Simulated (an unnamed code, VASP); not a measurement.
# Two plane-wave programs on C

```
C
1.0
    -1.22277    2.11674    0.00000
    -1.22277   -2.11674    0.00000
    -0.36683    0.63502   13.47064
C
8
Direct
  0.87920 0.08330 0.12500
  0.72920 0.08330 0.62500
  0.15420 0.58330 0.87500
  0.30420 0.58330 0.37500
  0.82080 0.91670 0.87500
  0.97080 0.91670 0.37500
  0.54580 0.41670 0.12500
  0.39580 0.41670 0.62500
```

Alike in both runs: task single point; functional LDA; k mesh 22 × 22 × 4; occupations gaussian, width 0.15 eV; no spin polarisation.

|  | VASP | unnamed code |
| --- | --- | --- |
| version | VASP 6.6.1 | unnamed code |
| potentials or method | VASP PAW LDA potentials, release 64 (C) | scalar-relativistic, plane waves, PAW |
| plane-wave cutoff (eV) | 520 | 420 |
| valence electrons in the cell | 32 | 32 |

|  | VASP | unnamed code | unnamed code less VASP |
| --- | --- | --- | --- |
| gap on the k mesh at the Fermi level (eV) | none | none | - |
| pressure (GPa) | 0.8 | 0.0 | -0.81 |
| traceless stress, the component that is largest in VASP (GPa) | -0.94 | -0.01 | +0.921 |
| rms of the force components (eV/Å) | 0.006 | 0.006 | 0.0000 |

LDA's correlation is that of Perdew and Zunger in VASP and of Perdew and Wang (1992) in the unnamed code. Atom by atom the forces differ by 0.000 eV/Å (rms over components). A gap of «none» marks a metal or a gap that the smearing closes.

Cost of the runs:

|  | VASP | unnamed code |
| --- | --- | --- |
| wall time | not given | 26 s |
| run on | 1 core | 2 threads |
| processor | virtual AMD Turin | Intel Xeon 6975P-C (Granite Rapids) |
| launch command | `mpirun -np 1 vasp_std > vasp.out` | `dft run input.yaml --threads 2 --pin off --max-ram 5120MiB --backend cpu --events-out ev --progress --plain --runs-dir out` |

Each run was timed once on a shared host, so it is rough. A time includes anything else that the run computed. The unnamed code was a development build.
